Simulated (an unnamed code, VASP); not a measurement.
**Al2O3: VASP beside the unnamed code**

```
Al O
1.0
     1.50784    0.87055    5.77441
    -1.50784    0.87055    5.77441
     0.00000   -1.74110    5.77441
Al O
2 3
Direct
  0.80706 0.80706 0.80706
  0.30671 0.30671 0.30671
  0.97180 0.97180 0.97180
  0.41788 0.41788 0.41788
  0.19354 0.19354 0.19354
```

Alike in both runs: functional PBEsol; k mesh 12 × 12 × 12; occupations gaussian, width 0.02 eV; no spin polarisation.

The unnamed code relaxed the structure, and its values are those at the end. VASP's run is a single point on that final structure, the one shown.

```csv
,VASP,unnamed code
version,VASP 6.6.1,unnamed code
potentials or method,"VASP PAW PBE potentials, release 64 (Al, O), cutoff 520 eV","scalar-relativistic, plane waves, PAW"
valence electrons in the cell,24,24
```

The unnamed code gave:

* gap on the k mesh at the Fermi level (eV): 4.07
* least direct gap on the mesh (eV): 4.07
* pressure (GPa): 0.0

Q: Which values does VASP return?

A: gap on the k mesh at the Fermi level (eV): 4.08; least direct gap on the mesh (eV): 4.08; pressure (GPa): 0.2.

VASP's potentials were made for PBE, not for PBEsol. The functional is the same, so the differences come from potentials, cutoffs and numerics.

Run times:

- unnamed code: 102 s of wall time on 1 thread of an Arm Neoverse V1, started by `dft run input.yaml --threads 1 --pin off --max-ram 2560MiB --backend cpu --events-out ev --progress --plain --runs-dir out`.

Each time is that of a single run on a host shared with other jobs, which can slow it. The unnamed code's time covers its whole relaxation, of 7 steps. The unnamed code was a development build. These times show the scale of the cost.
